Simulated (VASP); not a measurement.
Set up this calculation in VASP 6.6.1, as the native input.

- Task: single point
- Functional: PBE
- Potentials or basis: VASP PAW PBE potentials, release 64 (Sc_sv, Al, N_h)
- Cutoff: 1330 eV
- k mesh: 5 × 5 × 5
- Occupations: gaussian, width 0.15 eV
- Spin: no spin polarisation
- Dipole correction: no
- Further INCAR settings: ALGO = Normal; EDIFF = 1e-06; NBANDS = 20

The structure of ScAlN2 lies in POSCAR:

```
ScAlN2
1.0
    1.5290798964      0.8828146898      4.9363868406
   -1.5290798964      0.8828146898      4.9363868406
    0.0000000000     -1.7656293796      4.9363868406
Sc Al N
1 1 2
Direct
    0.0000000000      0.0000000000      0.0000000000
    0.5000000000      0.5000000000      0.5000000000
    0.2435526237      0.2435526237      0.2435526237
    0.7564473763      0.7564473763      0.7564473763
```

One way to write it, as run:

INCAR

```
PREC     = Accurate       # precision mode
ENCUT    = 1330           # plane-wave cutoff, eV
EDIFF    = 1E-6           # SCF threshold, eV
ISMEAR   = 0              # smearing method
SIGMA    = 0.15           # smearing width, eV
LREAL    = F              # projectors in reciprocal space
LASPH    = T              # aspherical terms in the spheres
NELM     = 120            # most SCF steps
ALGO     = Normal         # electronic algorithm
ISIF     = 2              # what is computed and relaxed
LWAVE    = F              # write WAVECAR
LCHARG   = T              # write CHGCAR
GGA      = PE             # functional
LELF     = T              # ELF
LVHAR    = T            
NBANDS   = 20             # bands
GGA_COMPAT= F
```

KPOINTS

```
Automatic mesh
0
Gamma
  5 5 5
```

Potentials or basis: VASP PAW PBE potentials, release 64 (Sc_sv, Al, N_h).

Run with:

```console
$ cat potpaw_PBE.64/Sc_sv/POTCAR potpaw_PBE.64/Al/POTCAR potpaw_PBE.64/N_h/POTCAR > POTCAR
$ mpirun -np 1 vasp_std > vasp.out
```

Results of the run:

```
Pressure               : 0.2 GPa
Largest force          : 0.071 eV/Å
Band gap on the k mesh : 0.97 eV (least direct gap 2.62 eV)
```

Caveat: the k points lie up to 0.48 Å⁻¹ apart.

Run time: 2.8 min on 1 thread of Intel(R) Xeon(R) Platinum 8259CL CPU @ 2.50GHz (Skylake/Cascade Lake) (shared host), peak memory 0.6 GiB.
